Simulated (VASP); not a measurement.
## TiSi: single point with r2SCAN

The system is TiSi.

```
Ti Si
1.0
     3.52901   -0.02556   -0.17018
    -0.10485    1.77291    2.08122
    -0.08050   -1.89978    2.19221
Ti Si
1 1
Direct
  0.00003 0.05056 0.05064
  0.49997 0.55094 0.55086
```

```yaml
Program: VASP 6.6.1
Task: single point
Functional: r2SCAN
Potentials_or_basis: VASP PAW PBE potentials, release 64 (Ti_sv, Si)
Cutoff: 550 eV
k_mesh: 10 × 12 × 12
Occupations: gaussian, width 0.15 eV
Spin: no spin polarisation
Dipole_correction: no
Further_INCAR_settings: ALGO = Normal; EDIFF = 1e-06; NBANDS = 15
```

The pressure is 10.5 GPa and the largest force is 0.004 eV/Å. The band gap on the k mesh is zero (bands 8 and 9 overlap by 1.29 eV).

Forces on the atoms (eV/Å):
```
Ti   0.000  0.002  0.003
Si   0.000 -0.002 -0.003
```

Stress tensor (GPa, compression positive):
```
16.33  1.64  0.95
 1.64  6.63  2.42
 0.95  2.42  8.54
```

Levels at points of the mesh, in eV from the Fermi level:
```tsv
k point	band 5	band 6	band 7	band 8	band 9	band 10	band 11	band 12
(0.00, 0.00, 0.00)	-12.63	-2.45	-1.48	-0.76	1.57	2.62	3.15	4.27
(0.50, 0.00, 0.00)	-10.73	-7.03	-1.08	0.05	1.36	1.92	3.28	6.75
(0.00, 0.50, 0.00)	-7.92	-6.96	-2.61	-0.76	1.27	2.30	4.81	5.39
(0.50, 0.50, 0.00)	-8.18	-5.08	-2.70	-1.86	1.43	1.50	2.38	4.51
(0.00, 0.00, 0.50)	-8.78	-7.06	-2.86	-0.97	1.97	2.71	4.32	5.13
(0.50, 0.00, 0.50)	-8.88	-5.09	-3.42	-1.99	1.88	2.16	2.44	4.40
(0.00, 0.50, 0.50)	-6.71	-4.34	-1.98	-1.64	-0.47	-0.23	3.67	4.03
(0.50, 0.50, 0.50)	-5.52	-4.39	-4.10	-3.26	2.47	2.72	3.17	4.21
```

Run time: 18 min on 1 thread of Oxide Virtual Turin-like Processor, with other jobs on the host, peak memory 0.39 GiB.

Caveat: the stress differs along the axes, from 7 to 16 GPa; the PAW data sets were made with another functional, which shifts forces and pressure a little.
